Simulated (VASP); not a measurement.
# AlAs (F-43m) in VASP: further runs, part 2 of 2

VASP 6.6.1. The steps go on from the part before.

**3. Single point, PBEsol**

Input file INCAR:

```
SYSTEM = AlAs
  ALGO = Normal
  EDIFF = 1E-6
  ENCUT = 500
  GGA = PS
  GGA_COMPAT = .FALSE.
  ISIF = 2
  ISMEAR = 0
  LASPH = .TRUE.
  LCHARG = .FALSE.
  LREAL = .FALSE.
  LWAVE = .FALSE.
  NBANDS = 11
  NELM = 120
  PREC = Accurate
  SIGMA = 0.01
```

Input file KPOINTS:

```
k-points
0
G
  10 10 10
  0 0 0
```

Input file POSCAR:

```
AlAs
1.0
    0.0000000000      2.8373140009      2.8373140009
    2.8373140009      0.0000000000      2.8373140009
    2.8373140009      2.8373140009      0.0000000000
Al As
1 1
Direct
    0.0000000000      0.0000000000      0.0000000000
    0.2500000000      0.2500000000      0.2500000000
```

Potentials or basis: VASP PAW PBE potentials, release 64 (Al, As).

Started as:

```bash
cat potpaw_PBE.64/Al/POTCAR potpaw_PBE.64/As/POTCAR > POTCAR
mpirun -np 1 vasp_std > vasp.out
```

OUTCAR:

```text
SYSTEM = AlAs
   EDIFF = 1E-6
   ENCUT = 500
   GGA = PS
   ISIF = 2
   ISMEAR = 0
   LASPH = .TRUE.
   LREAL = .FALSE.
   NELM = 120
   PREC = Accurate

 ion  position               nearest neighbor table
   1  0.000  0.000  0.000-   2 2.46   2 2.46   2 2.46   2 2.46
   2  0.250  0.250  0.250-   1 2.46   1 2.46   1 2.46   1 2.46

  LATTYP: Found a face centered cubic cell.
 ALAT       =     5.6746280018

  Lattice vectors:

 A1 = (   0.0000000000,   2.8373140009,   2.8373140009)
[... 522 lines left out ...]

------------------------ aborting loop because EDIFF is reached ----------------------------------------

  FORCE on cell =-STRESS in cart. coord.  units (eV):
  Direction    XX          YY          ZZ          XY          YZ          ZX
  --------------------------------------------------------------------------------------
  -------------------------------------------------------------------------------------
  Total        0.0778573      0.0778573      0.0778573      0.0000000      0.0000000     -0.0000000
  in kB        2.7305970      2.7305970      2.7305970      0.0000000      0.0000000     -0.0000000
  external PRESSURE =       2.7305970 kB  Pullay stress =       0.0000000 kB

 VOLUME and BASIS-vectors are now :
 -----------------------------------------------------------------------------
  energy-cutoff  :      500.00
  volume of cell :       45.68
      direct lattice vectors                 reciprocal lattice vectors
     0.000000000  2.837314001  2.837314001    -0.176223005  0.176223005  0.176223005
     2.837314001  0.000000000  2.837314001     0.176223005 -0.176223005  0.176223005
     2.837314001  2.837314001  0.000000000     0.176223005  0.176223005 -0.176223005

 POSITION                                       TOTAL-FORCE (eV/Angst)
 -----------------------------------------------------------------------------------
      0.00000      0.00000      0.00000        -0.000000     -0.000000     -0.000000
      1.41866      1.41866      1.41866         0.000000      0.000000      0.000000
 -----------------------------------------------------------------------------------
    total drift:                                0.000000      0.000000      0.000000

  FREE ENERGIE OF THE ION-ELECTRON SYSTEM (eV)
  ---------------------------------------------------
  free  energy   TOTEN  =       -10.0662019480 eV

  energy  without entropy=      -10.0662019480  energy(sigma->0) =      -10.06620195
```

stdout:

```text
POSCAR found type information on POSCAR AlAs
 POSCAR found :  2 types and       2 ions
 scaLAPACK will be used
 -----------------------------------------------------------------------------
|                                                                             |
|                                                                             |
|     You enforced a specific xc type in the INCAR file but a different       |
|     I HOPE YOU KNOW WHAT YOU ARE DOING!                                     |
|                                                                             |
 -----------------------------------------------------------------------------

 LDA part: xc-table for (Slater+PW92), standard interpolation
 POSCAR, INCAR and KPOINTS ok, starting setup
 FFT: planning ... GRIDC
 FFT: planning ... GRID_SOFT
 FFT: planning ... GRID
 WAVECAR not read
 entering main loop
```

Run time: 34 s. Hardware: 1 thread of Intel Xeon 8259CL, shared host; peak memory 0.18 GiB.

What came out:

* Free energy: -10.0662 eV
* Pressure: 0.3 GPa
* Band gap on the k mesh: 1.33 eV (least direct gap 1.92 eV)

Caveat: the PAW data sets were made with another functional, which shifts forces and pressure a little.

**4. Single point, PBEsol**

Input file INCAR:

```
PREC = Accurate ; ENCUT = 500
EDIFF = 1E-6 ; ISMEAR = 0
SIGMA = 0.01 ; LREAL = F
LASPH = T ; NELM = 120
ALGO = Normal ; ISIF = 2
LWAVE = F ; LCHARG = F
GGA = PS ; NBANDS = 11
GGA_COMPAT = F
```

Input file KPOINTS:

```
regular mesh
0
Gamma
  10 10 10
```

POSCAR is that of step 3.

Started as:

```bash
cat potpaw_PBE.64/Al/POTCAR potpaw_PBE.64/As/POTCAR > POTCAR
mpirun -np 1 vasp_std > vasp.out
```

It took 32 s on 1 thread of Intel Xeon 8259CL, shared host; peak memory 0.18 GiB.

It converged, with:

- Free energy: -10.0662 eV
- Pressure: 0.3 GPa
- Band gap on the k mesh: 1.33 eV (least direct gap 1.92 eV)

Levels at points of the mesh, in eV from the valence-band top:
```
           k point  band 1  band 2  band 3  band 4  band 5  band 6  band 7  band 8
(0.00, 0.00, 0.00)  -11.85    0.00    0.00    0.00    1.92    4.25    4.25    4.25
(0.50, 0.00, 0.00)  -10.44   -5.57   -0.82   -0.82    2.05    4.63    4.63    7.56
(0.50, 0.50, 0.00)   -9.89   -5.42   -2.17   -2.17    1.33    2.22   10.23   10.23
```

Caveat: the PAW data sets were made with another functional, which shifts forces and pressure a little. A k mesh can miss the band edges.

**5. Relaxation of cell and atoms, PBEsol**

This run uses another cell than the first one, of 22.68 Å³/atom.

Input file INCAR:

```
SYSTEM = AlAs
PREC     = Accurate       ! precision mode
ENCUT    = 500            ! plane-wave cutoff, eV
EDIFF    = 1E-7           ! SCF threshold, eV
ISMEAR   = 0              ! smearing method
SIGMA    = 0.02           ! smearing width, eV
LREAL    = .FALSE.        ! projectors in reciprocal space
LASPH    = .TRUE.         ! aspherical terms in the spheres
NELM     = 120            ! most SCF steps
ALGO     = Normal         ! electronic algorithm
ISIF     = 3              ! what is computed and relaxed
LWAVE    = .FALSE.        ! write WAVECAR
LCHARG   = .FALSE.        ! write CHGCAR
GGA      = PS             ! functional
IBRION   = 2              ! ionic algorithm
NSW      = 100            ! ionic steps
EDIFFG   = -0.002         ! ionic threshold
GGA_COMPAT= .FALSE.      
NELMIN   = 4
```

Input file KPOINTS:

```
regular mesh
0
G
  10 10 10
  0 0 0
```

Input file POSCAR:

```
AlAs
1.0
    0.0000000000      2.8305000000      2.8305000000
    2.8305000000      0.0000000000      2.8305000000
    2.8305000000      2.8305000000      0.0000000000
Al As
1 1
Direct
    0.0000000000      0.0000000000      0.0000000000
    0.2500000000      0.2500000000      0.2500000000
```

Started as:

```bash
cat potpaw_PBE.64/Al/POTCAR potpaw_PBE.64/As/POTCAR > POTCAR
mpirun -np 1 vasp_std > vasp.out
```

It took 56 s on 1 thread of Intel Xeon 8259CL, shared host; peak memory 0.18 GiB.

Results (log left out):

```
Free energy                           : -10.0663 eV
Relaxed volume                        : 22.93 Å³/atom
Relaxed cell                          : a = 4.018 Å, b = 4.018 Å, c = 4.018 Å, α = 60.00°, β = 60.00°, γ = 60.00°
Space group after relaxing (to 0.1 Å) : F-43m (No. 216)
Energy gained by relaxing             : 0.6 meV/atom
Ionic steps                           : 3
Pressure after relaxing               : 0.0 GPa
Band gap on the k mesh                : 1.34 eV (least direct gap 1.89 eV)
```

Step by step:
| step | energy change (eV) | largest force (eV/Å) | pressure (GPa) | volume (Å³) |
| --- | --- | --- | --- | --- |
| 1 | 0.0000 | 0.0000 | 0.81 | 45.35 |
| 2 | -0.0009 | 0.0000 | -0.40 | 46.11 |
| 3 | -0.0013 | 0.0000 | 0.00 | 45.85 |

Final structure:
```
Al As
1.0
     0.00000    2.84085    2.84085
     2.84085    0.00000    2.84085
     2.84085    2.84085    0.00000
Al As
1 1
Direct
  0.00000 0.00000 0.00000
  0.25000 0.25000 0.25000
```

Levels at points of the mesh, in eV from the valence-band top:
```tsv
k point	band 1	band 2	band 3	band 4	band 5	band 6	band 7	band 8
(0.00, 0.00, 0.00)	-11.83	0.00	0.00	0.00	1.89	4.25	4.25	4.25
(0.50, 0.00, 0.00)	-10.42	-5.55	-0.82	-0.82	2.04	4.62	4.62	7.56
(0.50, 0.50, 0.00)	-9.88	-5.40	-2.16	-2.16	1.34	2.22	10.20	10.20
```

Caveat: the PAW data sets were made with another functional, which shifts forces and pressure a little.

**6. Overview**

```tsv
task	cell	smearing	gap on the mesh (eV)	pressure (GPa)
single point	a = 4.013 Å, angles 60.0°, 2 atoms	gaussian 0.02 eV	1.33	0.3
single point	a = 4.013 Å, angles 60.0°, 2 atoms	gaussian 0.01 eV	1.33	0.3
relaxation of cell and atoms	relaxed from a = 4.003 Å, angles 60.0°, 2 atoms	gaussian 0.02 eV	1.34	0.0
```

Alike in all rows: level PBEsol; potentials or basis VASP PAW PBE potentials, release 64 (Al, As); no spin polarisation; k mesh 10 × 10 × 10; cutoff (eV) 500.

Caveats: the PAW data sets were made with another functional, which shifts forces and pressure a little.

Total energies depend on the potentials used, so only differences within one code and one set of settings carry meaning.
